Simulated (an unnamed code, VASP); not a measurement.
# One calculation of C, two programs

```
C
1.0
     1.22803    0.70900    3.34701
    -1.22803    0.70900    3.34701
     0.00000   -1.41800    3.34701
C
2
Direct
  0.28530 0.11256 0.04933
  0.83600 0.83600 0.83600
```

Alike in both runs: task single point; functional LDA; k mesh 12 × 12 × 12; occupations gaussian, width 0.05 eV; no spin polarisation.

|  | VASP | unnamed code |
| --- | --- | --- |
| version | VASP 6.6.1 | unnamed code |
| potentials or method | VASP PAW LDA potentials, release 64 (C) | scalar-relativistic, plane waves, PAW |
| plane-wave cutoff (eV) | 520 | 420 |
| valence electrons in the cell | 8 | 8 |

VASP gave:

* gap on the k mesh at the Fermi level (eV): none
* rms of the force components (eV/Å): 12.289

Task: What did the unnamed code give for the same quantities?

Result: gap on the k mesh at the Fermi level (eV): none; rms of the force components (eV/Å): 12.184.

LDA's correlation is that of Perdew and Zunger in VASP and of Perdew and Wang (1992) in the unnamed code. Atom by atom the forces differ by 0.109 eV/Å (rms over components). A gap of «none» marks a metal or a gap that the smearing closes.

Run times:

- unnamed code: 21 s of wall time on 1 thread of an Intel Xeon at 2.5 GHz (Skylake/Cascade Lake), started by `dft run input.yaml --threads 1 --pin off --max-ram 2560MiB --backend cpu --events-out ev --progress --plain --runs-dir out`.

Each run was timed once on a host shared with other jobs, which can slow it. A time includes anything else that the run computed. The unnamed code was a development build. These times show the scale of the cost.
